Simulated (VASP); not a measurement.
# TiO2 (P3_121) in VASP: single point with LDA

Aim: the single point of TiO2 with LDA.

All numbers are computed with VASP 6.6.1; they aren't measurements. Logs are shortened: lines on timing, memory, paths and dates and some standing lists are left out, and cuts for length are marked.

### 1 The cell of the first run

It takes space group P3_121 (No. 152, trigonal). The conventional cell has a = 5.291 Å, b = 5.291 Å, c = 6.133 Å, α = 90.00°, β = 90.00°, γ = 120.00°. Ti (site symmetry 2) has 4 O at 1.73 to 1.88 Å within 2.3 Å. O (site symmetry 1) has 2 Ti at 1.73 to 1.88 Å within 2.3 Å.

### 2 Single point, LDA

File INCAR:

```
PREC = Accurate
ENCUT = 600
EDIFF = 1E-6
ISMEAR = 0
SIGMA = 0.01
LREAL = F
LASPH = T
NELM = 120
ALGO = Normal
ISIF = 2
LWAVE = F
LCHARG = F
GGA = CA
ISYM = 0
NBANDS = 46
GGA_COMPAT = F
```

File KPOINTS:

```
Automatic mesh
0
Gamma
  3 3 2
  0.5 0.5 0.5
```

File POSCAR:

```
TiO2
1.0
    5.2910000000      0.0000000000      0.0000000000
   -2.6455000000      4.5821404100      0.0000000000
    0.0000000000      0.0000000000      6.1330000000
Ti O
3 6
Direct
    0.4530000000      0.0000000000      0.3333333333
    0.0000000000      0.4530000000      0.6666666667
    0.5470000000      0.5470000000      0.0000000000
    0.4080000000      0.3030000000      0.2150000000
    0.6970000000      0.1050000000      0.5483333300
    0.8950000000      0.5920000000      0.8816666700
    0.3030000000      0.4080000000      0.7850000000
    0.1050000000      0.6970000000      0.4516666700
    0.5920000000      0.8950000000      0.1183333300
```

Potentials or basis: VASP PAW LDA potentials, release 64 (Ti_sv, O).

The run is started by

```console
cat potpaw_LDA.64/Ti_sv/POTCAR potpaw_LDA.64/O/POTCAR > POTCAR
mpirun -np 1 vasp_std > vasp.out
```

OUTCAR:

```text
PREC = Accurate
   ENCUT = 600
   EDIFF = 1E-6
   ISMEAR = 0
   LREAL = F
   LASPH = T
   NELM = 120
   ISIF = 2
   GGA = CA
   ISYM = 0

 ion  position               nearest neighbor table
   1  0.453  0.000  0.333-   5 1.73   9 1.73   4 1.88   8 1.88
   2  0.000  0.453  0.667-   8 1.73   6 1.73   7 1.88   5 1.88
   3  0.547  0.547  0.000-   4 1.73   7 1.73   9 1.88   6 1.88
   4  0.408  0.303  0.215-   3 1.73   1 1.88
   5  0.697  0.105  0.548-   1 1.73   2 1.88
   6  0.895  0.592  0.882-   2 1.73   3 1.88
   7  0.303  0.408  0.785-   3 1.73   2 1.88
   8  0.105  0.697  0.452-   2 1.73   1 1.88
   9  0.592  0.895  0.118-   1 1.73   3 1.88

IMPORTANT INFORMATION: All symmetrisations will be switched off!
NOSYMM: (Re-)initialisation of all symmetry stuff for point group C_1.

----------------------------------------------------------------------------------------

                                     Primitive cell

  volume of cell :     148.6891

  direct lattice vectors                    reciprocal lattice vectors
     5.291000000  0.000000000  0.000000000     0.189000189  0.109119310  0.000000000
    -2.645500000  4.582140410  0.000000000     0.000000000  0.218238620  0.000000000
     0.000000000  0.000000000  6.133000000     0.000000000  0.000000000  0.163052340

  length of vectors
     5.291000000  5.290999999  6.133000000     0.218238620  0.218238620  0.163052340

  position of ions in fractional coordinates (direct lattice)
     0.453000000  0.000000000  0.333333333
     0.000000000  0.453000000  0.666666667
     0.547000000  0.547000000  0.000000000
     0.408000000  0.303000000  0.215000000
     0.697000000  0.105000000  0.548333330
     0.895000000  0.592000000  0.881666670
     0.303000000  0.408000000  0.785000000
     0.105000000  0.697000000  0.451666670
     0.592000000  0.895000000  0.118333330

  ion indices of the primitive-cell ions
   primitive index   ion index
                 1           1
                 2           2
                 3           3
                 4           4
                 5           5
                 6           6
                 7           7
                 8           8
                 9           9

----------------------------------------------------------------------------------------

 KPOINTS: Automatic mesh

Automatic generation of k-mesh.
 Grid dimensions read from file:
 generate k-points for:    3    3    2

 Generating k-lattice:

  Cartesian coordinates                     Fractional coordinates (reciprocal lattice)
     0.063000063  0.036373103  0.000000000     0.333333333 -0.000000000  0.000000000
     0.000000000  0.072746207  0.000000000     0.000000000  0.333333333  0.000000000
     0.000000000  0.000000000  0.081526170     0.000000000  0.000000000  0.500000000

  Length of vectors
     0.072746207  0.072746207  0.081526170

  Shift w.r.t. Gamma in fractional coordinates (k-lattice)
     0.500000000  0.500000000  0.500000000

 Subroutine IBZKPT returns following result:
 ===========================================

 Found     27 irreducible k-points:

 Following reciprocal coordinates:
            Coordinates               Weight
  0.166667  0.166667  0.250000      2.000000
 -0.166667  0.333333  0.250000      2.000000
 -0.333333  0.166667  0.250000      2.000000
 -0.166667 -0.166667  0.250000      2.000000
  0.166667 -0.333333  0.250000      2.000000
  0.333333 -0.166667  0.250000      2.000000
[... 16 lines left out ...]
  0.166667  0.000000  0.250000      2.000000
  0.000000  0.166667  0.250000      2.000000
 [... further k-points ...]
   k-points           NKPTS =     27   k-points in BZ     NKDIM =     27   number of bands    NBANDS=     46
   number of dos      NEDOS =    301   number of ions     NIONS =      9
   total plane-waves  NPLWV =  88200
   dimension x,y,z NGX =    42 NGY =   42 NGZ =   50
   dimension x,y,z NGXF=    84 NGYF=   84 NGZF=  100
   ions per type =               3   6
   NGX,Y,Z   is equivalent  to a cutoff of  13.20, 13.20, 13.55 a.u.
   NGXF,Y,Z  is equivalent  to a cutoff of  26.39, 26.39, 27.11 a.u.
 SYSTEM =  unknown system
   PREC   = accura    normal or accurate (medium, high low for compatibility)
   ISTART =      0    job   : 0-new  1-cont  2-samecut
   ICHARG =      2    charge: 1-file 2-atom 10-const
   ISPIN  =      1    spin polarized calculation?
   LNONCOLLINEAR =      F non collinear calculations
   LSORBIT =      F    spin-orbit coupling
   LASPH  =      T    aspherical Exc in radial PAW
   ENCUT  =  600.0 eV  44.10 Ry    6.64 a.u.  10.57 10.57 12.25*2*pi/ulx,y,z
   NELM   =    120;   NELMIN=  2; NELMDL= -5     # of ELM steps
   EDIFF  = 0.1E-05   stopping-criterion for ELM
   LREAL  =      F    real-space projection
   EDIFFG = 0.1E-04   stopping-criterion for IOM
   NSW    =      0    number of steps for IOM
   IBRION =     -1    ionic relax: 0-MD 1-quasi-New 2-CG
   NFREE  =      0    steps in history (QN), initial steepest desc. (CG)
   ISIF   =      2    stress and relaxation
   ISYM   =      0    0-nonsym 1-usesym 2-fastsym
   POTIM  = 0.5000    time-step for ionic-motion
   TEBEG  =    0.0;   TEEND  =   0.0 temperature during run
   PSTRESS=    0.0 pullay stress
   NELECT =      72.0000    total number of electrons
   NUPDOWN=      -1.0000    fix difference up-down
   EMIN   =  10.00;   EMAX   =-10.00  energy-range for DOS
   EFERMI =   0.00;   METHOD = LEGACY
   ISMEAR =     0;   SIGMA  =   0.01  broadening in eV -4-tet -1-fermi 0-gaus
   EFERMI_NEDOS =   21; number of points for ismear=-14 and -15
   IALGO  =     38    algorithm
   IMIX   =      4    mixing-type and parameters
     AMIX     =   0.40;   BMIX     =  1.00
     AMIX_MAG =   1.60;   BMIX_MAG =  1.00
  volume/ion in A,a.u.               =      16.52       111.49
  Fermi-wavevector in a.u.,A,eV,Ry     =   1.285561  2.429358 22.485894  1.652667
  Thomas-Fermi vector in A             =   2.417688
   LORBIT       =      0    0 simple, 1 ext, 2 COOP (PROOUT), +10 PAW based schemes
   GGA     = CA    functional components
   LHFCALC =     F    Hartree Fock is set to
   AEXX    =    0.0000 exact exchange contribution
   IVDW    =     0    specifies the selected vdW correction
   LEPSILON=     F    determine dielectric tensor
   LRPA    =     F    only Hartree local field effects (RPA)
 non-spin polarized calculation
 Gauss-broadening in eV      SIGMA  =   0.01
  energy-cutoff  :      600.00
  volume of cell :      148.69
 maximum number of plane-waves:      4972
   NGX = 21   NGY = 21   NGZ = 25

 number of electron      71.9999999 magnetization

 Free energy of the ion-electron system (eV)
  ---------------------------------------------------
  ext. energy  EPLUGINS =         0.00000000
  ---------------------------------------------------
  free energy    TOTEN  =       -85.79267285 eV

  energy without entropy =      -85.79267285  energy(sigma->0) =      -85.79267285

 E-fermi :  -0.7143     XC(G=0):  -9.1642

 val. band max:       -0.7720400135   @ k =   0.5000   0.0000   0.2500
 cond. band min:       3.1680895149   @ k =   0.0000   0.1667   0.2500
 fundamental gap:      3.9401295284
 Fermi energy:        -0.7142694090

 k-point     1 :       0.1667    0.1667    0.2500
  band No.  band energies     occupation
      1     -55.1384      2.00000
      2     -55.1302      2.00000
      3     -55.1222      2.00000
      4     -32.0914      2.00000
      5     -32.0608      2.00000
      6     -32.0396      2.00000
[... 38 lines left out ...]
     45       5.2412      0.00000
     46       5.7148      0.00000

 k-point     2 :      -0.1667    0.3333    0.2500
  band No.  band energies     occupation
      1     -55.1384      2.00000
      2     -55.1303      2.00000
      3     -55.1222      2.00000
      4     -32.0913      2.00000
      5     -32.0609      2.00000
      6     -32.0395      2.00000
[... 38 lines left out ...]
     45       5.2412      0.00000
     46       5.7275      0.00000

 k-point     3 :      -0.3333    0.1667    0.2500
  band No.  band energies     occupation
      1     -55.1384      2.00000
      2     -55.1303      2.00000
      3     -55.1221      2.00000
      4     -32.0914      2.00000
      5     -32.0609      2.00000
      6     -32.0395      2.00000
[... 38 lines left out ...]
     45       5.2412      0.00000
     46       5.7188      0.00000

 k-point     4 :      -0.1667   -0.1667    0.2500
  band No.  band energies     occupation
      1     -55.1384      2.00000
      2     -55.1302      2.00000
      3     -55.1222      2.00000
      4     -32.0914      2.00000
      5     -32.0607      2.00000
      6     -32.0396      2.00000
[... 920 lines left out ...]
     45       5.1320      0.00000
     46       5.5951      0.00000

 k-point    23 :       0.1667    0.0000    0.2500
  band No.  band energies     occupation
      1     -55.1400      2.00000
      2     -55.1303      2.00000
      3     -55.1206      2.00000
      4     -32.0924      2.00000
      5     -32.0512      2.00000
      6     -32.0326      2.00000
[... 38 lines left out ...]
     45       5.0738      0.00000
     46       5.5771      0.00000

 k-point    24 :       0.0000    0.1667    0.2500
  band No.  band energies     occupation
      1     -55.1400      2.00000
      2     -55.1303      2.00000
      3     -55.1206      2.00000
      4     -32.0924      2.00000
      5     -32.0505      2.00000
      6     -32.0340      2.00000
[... 38 lines left out ...]
     45       5.1320      0.00000
     46       5.5951      0.00000

 [... further k-points ...]

------------------------ aborting loop because EDIFF is reached ----------------------------------------

  FORCE on cell =-STRESS in cart. coord.  units (eV):
  Direction    XX          YY          ZZ          XY          YZ          ZX
  --------------------------------------------------------------------------------------
  -------------------------------------------------------------------------------------
  Total       -0.8271550     -0.8253109      3.6255708     -0.0008556     -0.0005605      0.0004339
  in kB       -8.9128860     -8.8930158     39.0668017     -0.0092199     -0.0060401      0.0046758
  external PRESSURE =       7.0869666 kB  Pullay stress =       0.0000000 kB

 VOLUME and BASIS-vectors are now :
 -----------------------------------------------------------------------------
  energy-cutoff  :      600.00
  volume of cell :      148.69
      direct lattice vectors                 reciprocal lattice vectors
     5.291000000  0.000000000  0.000000000     0.189000189  0.109119310  0.000000000
    -2.645500000  4.582140410  0.000000000     0.000000000  0.218238620  0.000000000
     0.000000000  0.000000000  6.133000000     0.000000000  0.000000000  0.163052340

 POSITION                                       TOTAL-FORCE (eV/Angst)
 -----------------------------------------------------------------------------------
      2.39682      0.00000      2.04433        -2.177215     -0.000430      0.000187
     -1.19841      2.07571      4.08867         1.088746     -1.885104     -0.000034
      1.44709      2.50643      0.00000         1.088570      1.885283     -0.000061
      1.35714      1.38839      1.31860         0.530879     -1.326218      1.272780
      3.41005      0.48112      3.36293         0.883416      1.123264      1.273005
      3.16931      2.71263      5.40726        -1.414552      0.203496      1.273721
      0.52381      1.86951      4.81440        -1.414265     -0.203528     -1.273139
     -1.28836      3.19375      2.77007         0.530961      1.326518     -1.272786
      0.76455      4.10102      0.72574         0.883461     -1.123282     -1.273674
 -----------------------------------------------------------------------------------
    total drift:                                0.000017     -0.000362     -0.000299

  FREE ENERGIE OF THE ION-ELECTRON SYSTEM (eV)
  ---------------------------------------------------
  free  energy   TOTEN  =       -85.7926728534 eV

  energy  without entropy=      -85.7926728534  energy(sigma->0) =      -85.79267285
```

Wall time 9.5 min (1 thread of Intel Xeon 8481C, shared host); peak memory 0.33 GiB.

Results:

```
Free energy            : -85.7927 eV
Pressure               : 0.7 GPa
Largest force          : 2.177 eV/Å
Band gap on the k mesh : 3.94 eV (least direct gap 3.97 eV)
```

Forces on the atoms (eV/Å):
```
Ti  -2.177  0.000  0.000
Ti   1.089 -1.885  0.000
Ti   1.089  1.885  0.000
O    0.531 -1.326  1.273
O    0.883  1.123  1.273
O   -1.415  0.203  1.274
O   -1.414 -0.204 -1.273
O    0.531  1.327 -1.273
O    0.883 -1.123 -1.274
```

Levels at points of the mesh, in eV from the valence-band top:
```
           k point  band 33  band 34  band 35  band 36  band 37  band 38  band 39  band 40
(0.17, 0.17, 0.25)    -0.58    -0.39    -0.25    -0.05     3.99     4.17     4.46     4.67
```

Caveat: a shifted mesh leaves out Γ, where band edges can lie; forces of over 1 eV/Å act on the atoms, so gaps and moduli don't describe the material at rest. A k mesh can miss the band edges.
